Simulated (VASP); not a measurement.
# InSb3 (I4mm) in VASP: notebook, part 2 of 3

VASP 6.6.1.

## 3. Single point, PBEsol+D3(BJ) (atom 1 (In) moved +0.338 Å along Cartesian [0 0 1])

Input file INCAR:

```
  ALGO = Fast
  EDIFF = 1E-6
  ENCUT = 520
  GGA = PS
  ISIF = 2
  ISMEAR = 0
  IVDW = 12
  LASPH = T
  LCHARG = F
  LREAL = F
  LWAVE = F
  NBANDS = 22
  NELM = 80
  PREC = Accurate
  SIGMA = 0.15
```

Input file KPOINTS:

```
k-points
0
Gamma
  12 12 12
```

Input file POSCAR:

```
InSb3
1.0
    0.0000000000      3.6620664019      3.6620664019
    3.6620664019      0.0000000000      3.6620664019
    3.6620664019      3.6620664019      0.0000000000
In Sb
1 3
Direct
    0.0460805407      0.0460805407     -0.0460805407
    0.2500000000      0.2500000000      0.2500000000
    0.7500000000      0.7500000000      0.7500000000
    0.5000000000      0.5000000000      0.5000000000
```

Potentials or basis: VASP PAW PBE potentials, release 64 (In_d, Sb).

The run is started by

```
$ cat potpaw_PBE.64/In_d/POTCAR potpaw_PBE.64/Sb/POTCAR > POTCAR
$ mpirun -np 1 vasp_std > vasp.out
```

OUTCAR:

```text
EDIFF = 1E-6
   ENCUT = 520
   GGA = PS
   ISIF = 2
   ISMEAR = 0
   IVDW = 12
   LASPH = T
   LREAL = F
   NELM = 80
   PREC = Accurate
 IVDW          = 12

 ion  position               nearest neighbor table
   1  0.046  0.046  0.954-   3 2.99   3 2.99   2 2.99   2 2.99   4 3.32   3 3.38   2 3.38   2 3.38
                             3 3.38   4 3.68   4 3.68   4 3.68   4 3.68
   2  0.250  0.250  0.250-   1 2.99   1 2.99   4 3.17   4 3.17   4 3.17   4 3.17   1 3.38   1 3.38
                             3 3.66   3 3.66   3 3.66   3 3.66   3 3.66   3 3.66
   3  0.750  0.750  0.750-   1 2.99   1 2.99   4 3.17   4 3.17   4 3.17   4 3.17   1 3.38   1 3.38
                             2 3.66   2 3.66   2 3.66   2 3.66   2 3.66   2 3.66
   4  0.500  0.500  0.500-   2 3.17   2 3.17   2 3.17   3 3.17   3 3.17   3 3.17   3 3.17   2 3.17
                             1 3.32   1 3.68   1 3.68   1 3.68   1 3.68

  LATTYP: Found a face centered cubic cell.
 ALAT       =     7.3241328038

  Lattice vectors:

 A1 = (   0.0000000000,   3.6620664019,   3.6620664019)
 A2 = (   3.6620664019,   0.0000000000,   3.6620664019)
 A3 = (   3.6620664019,   3.6620664019,   0.0000000000)

Analysis of symmetry for initial positions (statically):
=====================================================================
 Subroutine PRICEL returns:
 Original cell was already a primitive cell.

 Routine SETGRP: Setting up the symmetry group for a
 face centered cubic supercell.

 Subroutine GETGRP returns: Found  8 space group operations
 (whereof  8 operations were pure point group operations)
 out of a pool of 48 trial point group operations.

The static configuration has the point symmetry C_4v.

Analysis of symmetry for dynamics (positions and initial velocities):
=====================================================================
 Subroutine PRICEL returns:
 Original cell was already a primitive cell.
[... 129 lines left out ...]
   IALGO  =     68    algorithm
   IMIX   =      4    mixing-type and parameters
     AMIX     =   0.40;   BMIX     =  1.00
     AMIX_MAG =   1.60;   BMIX_MAG =  1.00
  volume/ion in A,a.u.               =      24.56       165.71
  Fermi-wavevector in a.u.,A,eV,Ry     =   1.077436  2.036058 15.794559  1.160867
  Thomas-Fermi vector in A             =   2.213347
   LORBIT       =      0    0 simple, 1 ext, 2 COOP (PROOUT), +10 PAW based schemes
   GGA     = PS    functional components
   LHFCALC =     F    Hartree Fock is set to
   AEXX    =    0.0000 exact exchange contribution
   IVDW    =    12    specifies the selected vdW correction
   LEPSILON=     F    determine dielectric tensor
   LRPA    =     F    only Hartree local field effects (RPA)
 non-spin polarized calculation
 RMM-DIIS sequential band-by-band and
 Gauss-broadening in eV      SIGMA  =   0.15
  energy-cutoff  :      520.00
  volume of cell :       98.22
 maximum number of plane-waves:      2688
   NGX = 19   NGY = 19   NGZ = 19

 number of electron      27.9999997 magnetization

 Free energy of the ion-electron system (eV)
  ---------------------------------------------------
  ext. energy  EPLUGINS =         0.00000000
  ---------------------------------------------------
  free energy    TOTEN  =       -15.90036175 eV

  energy without entropy =      -15.87725568  energy(sigma->0) =      -15.88880871

 E-fermi :   9.1116     XC(G=0): -10.7177

 val. band max:        9.0942830175   @ k =   0.4167   0.2500   0.0000
 cond. band min:       9.1132898650   @ k =   0.4167   0.3333   0.0000
 fundamental gap:      0.0190068474
 Fermi energy:         9.1115877252

 k-point     1 :       0.0000    0.0000    0.0000
  band No.  band energies     occupation
      1      -5.3975      2.00000
      2      -5.3805      2.00000
      3      -5.3805      2.00000
      4      -5.3403      2.00000
      5      -5.3253      2.00000
      6      -3.9023      2.00000
[... 589 lines left out ...]
     21      15.0454      0.00000
     22      15.0471      0.00000

 [... further k-points ...]

------------------------ aborting loop because EDIFF is reached ----------------------------------------

 Edisp (eV)   -2.04574

 E8    (eV) :    -1.4215

  FORCE on cell =-STRESS in cart. coord.  units (eV):
  Direction    XX          YY          ZZ          XY          YZ          ZX
  --------------------------------------------------------------------------------------
  -------------------------------------------------------------------------------------
  Total       1.12012     1.12012     0.63927     0.00000     0.00000     0.00000
  in kB      18.27117    18.27117    10.42759     0.00000     0.00000     0.00000
  external pressure =       15.66 kB  Pullay stress =        0.00 kB

 VOLUME and BASIS-vectors are now :
 -----------------------------------------------------------------------------
  energy-cutoff  :      520.00
  volume of cell :       98.22
      direct lattice vectors                 reciprocal lattice vectors
     0.000000000  3.662066402  3.662066402    -0.136534936  0.136534936  0.136534936
     3.662066402  0.000000000  3.662066402     0.136534936 -0.136534936  0.136534936
     3.662066402  3.662066402  0.000000000     0.136534936  0.136534936 -0.136534936

 POSITION                                       TOTAL-FORCE (eV/Angst)
 -----------------------------------------------------------------------------------
      3.66207      3.66207      0.33750         0.000000      0.000000     -1.158276
      1.83103      1.83103      1.83103         0.000000      0.000000      0.345981
      5.49310      5.49310      5.49310        -0.000000     -0.000000      0.345981
      3.66207      3.66207      3.66207         0.000000      0.000000      0.466314
 -----------------------------------------------------------------------------------
    total drift:                               -0.000000     -0.000000      0.001591

  FREE ENERGIE OF THE ION-ELECTRON SYSTEM (eV)
  ---------------------------------------------------
  free  energy   TOTEN  =       -17.9460998848 eV

  energy  without entropy=      -17.9229938207  energy(sigma->0) =      -17.93454685
```

stdout:

```text
POSCAR found type information on POSCAR InSb
 POSCAR found :  2 types and       4 ions
 scaLAPACK will be used
 -----------------------------------------------------------------------------
|                                                                             |
|                                                                             |
|     You enforced a specific xc type in the INCAR file but a different       |
|     I HOPE YOU KNOW WHAT YOU ARE DOING!                                     |
|                                                                             |
 -----------------------------------------------------------------------------

 LDA part: xc-table for (Slater+PW92), standard interpolation
 POSCAR, INCAR and KPOINTS ok, starting setup
 FFT: planning ... GRIDC
 FFT: planning ... GRID_SOFT
 FFT: planning ... GRID
 WAVECAR not read
 entering main loop
```

Wall time 4.4 min (1 thread of Oxide Virtual Turin-like, shared host); peak memory 0.45 GiB.

Results:

```yaml
Free_energy: -17.9461 eV
Pressure: 1.6 GPa
Largest_force: 1.158 eV/Å
Band_gap_on_the_k_mesh: zero (bands 14 and 15 overlap by 3.40 eV)
Dispersion_energy_per_atom: -0.511 eV
```

Forces on the atoms (eV/Å):
```
In   0.000  0.000 -1.158
Sb   0.000  0.000  0.346
Sb   0.000  0.000  0.346
Sb   0.000  0.000  0.466
```

Caveat: the cell differs from its parent crystal (atom 1 (In) moved +0.338 Å along Cartesian [0 0 1]); the PAW data sets were made with another functional, which shifts forces and pressure a little; spin-orbit coupling is left out, which moves the levels of the heavy elements.

## 4. Single point, PBEsol+D3(BJ) (atom 1 (In) moved -0.225 Å along Cartesian [0 0 1])

Input file INCAR:

```
PREC     = Accurate       # precision mode
ENCUT    = 520            # plane-wave cutoff, eV
EDIFF    = 1E-6           # SCF threshold, eV
ISMEAR   = 0              # smearing method
SIGMA    = 0.15           # smearing width, eV
LREAL    = False          # projectors in reciprocal space
LASPH    = True           # aspherical terms in the spheres
NELM     = 80             # most SCF steps
ALGO     = Fast           # electronic algorithm
ISIF     = 2              # what is computed and relaxed
LWAVE    = False          # write WAVECAR
LCHARG   = False          # write CHGCAR
GGA      = PS             # functional
IVDW     = 12             # dispersion correction
NBANDS   = 22             # bands
```

Input file KPOINTS:

```
Automatic mesh
0
Gamma
  12 12 12
```

POSCAR, as its differences from that of step 3:

```diff
@@ -8,3 +8,3 @@
 Direct
-    0.0460805407      0.0460805407     -0.0460805407
+   -0.0307203605     -0.0307203605      0.0307203605
     0.2500000000      0.2500000000      0.2500000000
```

The run is started by

```
$ cat potpaw_PBE.64/In_d/POTCAR potpaw_PBE.64/Sb/POTCAR > POTCAR
$ mpirun -np 1 vasp_std > vasp.out
```

It took 4.6 min on 1 thread of Oxide Virtual Turin-like, shared host; peak memory 0.45 GiB.

The run converged. Its results:

- Free energy: -18.0545 eV
- Pressure: 0.9 GPa
- Largest force: 0.770 eV/Å
- Band gap on the k mesh: zero (bands 14 and 15 overlap by 3.37 eV)
- Dispersion energy per atom: -0.511 eV

Forces on the atoms (eV/Å):
```
In   0.000  0.000  0.770
Sb   0.000  0.000 -0.236
Sb   0.000  0.000 -0.236
Sb   0.000  0.000 -0.297
```

Stress tensor (GPa, compression positive):
```
0.98 0.00 0.00
0.00 0.98 0.00
0.00 0.00 0.62
```

Levels at points of the mesh, in eV from the Fermi level:
| k point | band 12 | band 13 | band 14 | band 15 | band 16 | band 17 |
| --- | --- | --- | --- | --- | --- | --- |
| (0.00, 0.00, 0.00) | -2.69 | -2.59 | -2.59 | -1.85 | -0.73 | -0.73 |
| (0.50, 0.00, 0.00) | -2.91 | -2.84 | 0.06 | 0.24 | 2.11 | 2.15 |
| (0.50, 0.50, 0.00) | 0.73 | 1.05 | 1.05 | 1.80 | 2.10 | 2.11 |
| (0.00, 0.50, 0.50) | 0.78 | 1.09 | 1.12 | 1.75 | 2.05 | 2.08 |

Caveat: the cell differs from its parent crystal (atom 1 (In) moved -0.225 Å along Cartesian [0 0 1]); the PAW data sets were made with another functional, which shifts forces and pressure a little; spin-orbit coupling is left out, which moves the levels of the heavy elements.

(Continued in part 3 of 3.)

The gap in the log of VASP goes by the Fermi energy; the results here count the filled bands.